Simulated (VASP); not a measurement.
CdSe (strained zincblende), r²SCAN single-point calculation: the unnamed code's output and VASP's

```
Cd Se
1.0
     0.00000    3.03710    3.03710
     3.03710    0.00000    3.03710
     3.03710    3.03710    0.00000
Cd Se
1 1
Direct
  0.00000 0.00000 0.00000
  0.25000 0.25000 0.25000
```

The unnamed code printed

```
SCF 1 converged in 6 iterations: F = -13747.827954 eV  dr2 = 1.52e-8
  greatest PAW one-centre occupation: 1.001 electrons in one spin orbital (limit 2), on the Cd atom at site 0 (counted from 0), in its partial waves of l = 1
NSCF: frozen V_eff on 6 k-points
SCF converged after 6 iterations
Free energy (F): -13747.827954 eV
Harris-Foulkes:  -13747.827954 eV  (|F-HF|=5.48e-9)
Internal energy: -13747.827954 eV  (E = F + TS)
E sigma→0 (E₀):  -13747.827954 eV
Fermi energy:    7.237136 eV
--- Per-component energies (eV) ---
  E_band       = -926.166983
  E_kinetic    = 624.826339
  E_local      = -6369.702762  (includes V_loc(G=0)·N_el)
  E_nonlocal   = -560.800076
  E_hartree    = 3031.714870
  E_xc         = -266.941872
  E_vxc        = -352.087318  (∫ρ·V_xc dr)
  E_paw        = -6031.223552  (= ΣΔE_a)
  E_vpaw       = -354.359427  (= ΣTr[D̂ρ^β])
  E_aug_tail   = -0.000210  (compensation charges beyond the density's cutoff)
  E_vtau       = 22.533503  (kinetic-family band-sum trace: ∫τ·v_τ [+ j·A + Jᵃ·Aᵃ] dr)
  E_ewald      = -4173.371150
  E_core_change = -2.329541  (= ΣΔE_core)
  E_smearing   = -0.000000  (= −TS)
  E_closure    = -0.000000  (closes the sum)
  Σ components = -13747.827954   (vs F -13747.827954, Δ=0.00e0)
--- Forces (eV/Å), atoms counted from 1 ---
  atom   1  Cd     0.00000000     0.00000000     0.00000000
  atom   2  Se    -0.00000000    -0.00000000     0.00000000
  max |Σ_I F_I| component: 6.94e-17 eV/Å
--- Stress (GPa, compression-positive) ---
        1.607485      -0.000000      -0.000000
       -0.000000       1.607485       0.000000
       -0.000000       0.000000       1.607485
  P = ⅓ Tr σ = 1.6075 GPa (16.075 kbar)
--- Band table (eV; the first three rows and the last of 29) ---
  k-point 0: bands = ["-97.1755", "-57.3357", "-57.3357", "-57.3357", "-40.1236", "-40.1236", "-40.1236", "-40.1188", "-40.1188", "-5.7914", "-0.9745", "-0.9745", "-0.9745", "-0.5744", "-0.5744", "7.2371", "7.2371", "7.2371", "8.3414", "13.7284", "13.7284", "13.7284"]
  k-point 1: bands = ["-97.1755", "-57.3358", "-57.3357", "-57.3357", "-40.1236", "-40.1236", "-40.1236", "-40.1188", "-40.1188", "-5.7359", "-0.9564", "-0.9564", "-0.9222", "-0.5753", "-0.5753", "6.1117", "7.1108", "7.1108", "9.2607", "13.4742", "13.9365", "13.9365"]
  k-point 2: bands = ["-97.1755", "-57.3359", "-57.3358", "-57.3358", "-40.1236", "-40.1236", "-40.1236", "-40.1188", "-40.1188", "-5.6004", "-0.9166", "-0.9166", "-0.7464", "-0.5720", "-0.5720", "4.5981", "6.8302", "6.8302", "10.0086", "13.6577", "14.2443", "14.2443"]
  k-point 28: bands = ["-97.1755", "-57.3360", "-57.3359", "-57.3359", "-40.1237", "-40.1236", "-40.1235", "-40.1188", "-40.1188", "-5.2864", "-0.7754", "-0.7676", "-0.6098", "-0.5698", "-0.0642", "3.2508", "4.9501", "4.9897", "12.7544", "12.7911", "14.3165", "15.2736"]
```

Datasets and cutoffs are each program's own. VASP's cell holds 18 valence electrons and the unnamed code's 36. The unnamed code's stress includes a Pulay correction; VASP's doesn't.

**Question.** What does VASP give for the same cell and level of theory?

**Answer.** gap between bands v and c 1.10 eV; least direct gap 1.10 eV; pressure 1.9 GPa.

From OUTCAR

```
k-points           NKPTS =     29   k-points in BZ     NKDIM =     29   number of bands    NBANDS=     16

   NELECT =      18.0000    total number of electrons

   dimension x,y,z NGX =    32 NGY =   32 NGZ =   32
   dimension x,y,z NGXF=    64 NGYF=   64 NGZF=   64

  energy-cutoff  :      520.00
  volume of cell :       56.03
      direct lattice vectors                 reciprocal lattice vectors
     0.000000000  3.037103156  3.037103156    -0.164630562  0.164630562  0.164630562
     3.037103156  0.000000000  3.037103156     0.164630562 -0.164630562  0.164630562
     3.037103156  3.037103156  0.000000000     0.164630562  0.164630562 -0.164630562

 k-points in reciprocal lattice and weights: KPOINTS created by Atomic Simulation Env
   0.00000000  0.00000000  0.00000000       0.002
   0.12500000  0.00000000  0.00000000       0.016
   0.25000000  0.00000000  0.00000000       0.016
   0.37500000  0.00000000  0.00000000       0.016
   0.50000000  0.00000000  0.00000000       0.008
   0.12500000  0.12500000  0.00000000       0.012
   0.25000000  0.12500000  0.00000000       0.047
   0.37500000  0.12500000  0.00000000       0.047
   ...

 E-fermi :   0.7225

 k-point     1 :       0.0000    0.0000    0.0000
  band No.  band energies     occupation
      1     -12.3685      2.00000
      2      -7.5039      2.00000
      3      -7.5039      2.00000
      4      -7.5039      2.00000
      5      -7.0965      2.00000
      6      -7.0965      2.00000
      7       0.6758      2.00000
      8       0.6758      2.00000
      9       0.6758      2.00000
     10       1.7713      0.00000
     11       7.1502      0.00000
     12       7.1502      0.00000
     13       7.1502      0.00000
     14      11.0232      0.00000
     15      12.3379      0.00000
     16      12.3379      0.00000

 k-point     2 :       0.1250    0.0000    0.0000
  band No.  band energies     occupation
      1     -12.3132      2.00000
      2      -7.4856      2.00000
      3      -7.4856      2.00000
      4      -7.4517      2.00000
      5      -7.0974      2.00000
      6      -7.0974      2.00000
      7      -0.4556      2.00000
      8       0.5488      2.00000
      9       0.5488      2.00000
     10       2.6953      0.00000
     11       6.9044      0.00000
     12       7.3591      0.00000
     13       7.3591      0.00000
     14      11.5257      0.00000
     15      11.5257      0.00000
     16      11.7569      0.00000

 k-point     3 :       0.2500    0.0000    0.0000
  band No.  band energies     occupation
      1     -12.1780      2.00000
      2      -7.4452      2.00000
      3      -7.4452      2.00000
      4      -7.2760      2.00000
      5      -7.0941      2.00000
      6      -7.0941      2.00000
      7      -1.9722      2.00000
      8       0.2669      2.00000
      9       0.2669      2.00000
     10       3.4402      0.00000
     11       7.1039      0.00000
     12       7.6673      0.00000
     13       7.6673      0.00000
     14      11.2780      0.00000
     15      11.2848      0.00000
     16      11.2848      0.00000

 k-point     4 :       0.3750    0.0000    0.0000
  band No.  band energies     occupation
      1     -12.0414      2.00000
      2      -7.4125      2.00000
      3      -7.4125      2.00000
      4      -7.0811      2.00000
      5      -7.0811      2.00000
      6      -6.9810      2.00000
      7      -3.2333      2.00000
      8       0.0113      2.00000
      9       0.0113      2.00000
     10       3.5670      0.00000
     11       7.6670      0.00000
     12       7.6670      0.00000
     13       8.0267      0.00000
     14      11.0001      0.00000
     15      12.2471      0.00000
     16      12.2471      0.00000

 k-point     5 :       0.5000    0.0000    0.0000
  band No.  band energies     occupation
      1     -11.9845      2.00000
      2      -7.4018      2.00000
      3      -7.4018      2.00000
      4      -7.0723      2.00000
      5      -7.0723      2.00000
      6      -6.7888      2.00000
      7      -3.7763      2.00000
      8      -0.0887      2.00000
      9      -0.0887      2.00000
     10       3.5459      0.00000
     11       7.6031      0.00000
     12       7.6031      0.00000
     13       8.5099      0.00000
     14      11.2827      0.00000
     15      13.5064      0.00000
     16      13.5064      0.00000

 k-point     6 :       0.1250    0.1250    0.0000
  band No.  band energies     occupation
      1     -12.2948      2.00000
      2      -7.4678      2.00000
      3      -7.4678      2.00000
      4      -7.4579      2.00000
      5      -7.1079      2.00000
      6      -7.0876      2.00000
      7      -0.4715      2.00000
      8       0.3327      2.00000
      9       0.3327      2.00000
     10       3.0386      0.00000
     11       6.4012      0.00000
     12       7.6643      0.00000
     13       7.6643      0.00000
     14      10.3302      0.00000
     15      12.3000      0.00000
     16      12.4782      0.00000

 ...

  Total        0.6593789      0.6593789      0.6593789      0.0000000     -0.0000000      0.0000000
  in kB       18.8554557     18.8554557     18.8554557      0.0000000     -0.0000000      0.0000000
  external PRESSURE =      18.8554557 kB  Pullay stress =       0.0000000 kB

 POSITION                                       TOTAL-FORCE (eV/Angst)
 -----------------------------------------------------------------------------------
      0.00000      0.00000      0.00000        -0.000000     -0.000000     -0.000000
      1.51855      1.51855      1.51855         0.000000      0.000000      0.000000
 -----------------------------------------------------------------------------------
    total drift:                               -0.000001     -0.000001     -0.000002

  FREE ENERGIE OF THE ION-ELECTRON SYSTEM (eV)
  ---------------------------------------------------
  free  energy   TOTEN  =       -35.9048754762 eV

  energy  without entropy=      -35.9048754762  energy(sigma->0) =      -35.90487548
```

VASP's potentials hold 18 valence electrons a cell and the unnamed code's 36, so a difference between the two programs can come from the potentials and not from the codes.

Cost: the r2SCAN single point behind this (2 atoms in its input) needed 61 s of wall time on one MPI rank of Intel Xeon Platinum 8488C. The command was `mpirun -np 1 vasp_std`. The host was shared with other jobs.
